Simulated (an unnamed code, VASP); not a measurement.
## AlCu3 in VASP and in the unnamed code

```xyz
4
Lattice="0.2255 2.8478 2.8478 2.8478 0.2255 2.8478 2.8478 2.8478 0.2255" Properties=species:S:1:pos:R:3 pbc="T T T"
Al    0.0000    0.0000    0.0000
Cu    2.9606    2.9606    2.9606
Cu    1.4803    1.4803    1.4803
Cu    4.4408    4.4408    4.4408
```

Alike in both runs: task single point; functional LDA; k mesh 14 × 14 × 14; occupations gaussian, width 0.15 eV; no spin polarisation.

|  | VASP | unnamed code |
| --- | --- | --- |
| version | VASP 6.6.1 | unnamed code |
| potentials or method | VASP PAW LDA potentials, release 64 (Al, Cu) | scalar-relativistic, plane waves, PAW |
| plane-wave cutoff (eV) | 520 | 520 |
| valence electrons in the cell | 36 | 60 |

```csv
,VASP,unnamed code,unnamed code less VASP
gap on the k mesh at the Fermi level (eV),none,none,-
rms of the force components (eV/Å),0.014,0.016,+0.0024
```

The unnamed code warns that its potentials were made for another functional, while VASP's fit it. LDA's correlation is that of Perdew and Zunger in VASP and of Perdew and Wang (1992) in the unnamed code. Atom by atom the forces differ by 0.002 eV/Å (rms over components). A gap of «none» marks a metal or a gap that the smearing closes. VASP's potentials hold 36 valence electrons a cell and the unnamed code's 60, so a difference there can come from the potentials and not from the codes.

How long it took:

- unnamed code: 45 s of wall time on 2 threads of an Arm Neoverse N1, started by `dft run input.yaml --threads 2 --pin off --max-ram 4096MiB --backend cpu --events-out ev --progress --plain --runs-dir out`.

Each run was timed once on a shared host, so it is rough. A run may also have computed things that aren't shown. The unnamed code was a development build. These times show the scale of the cost.
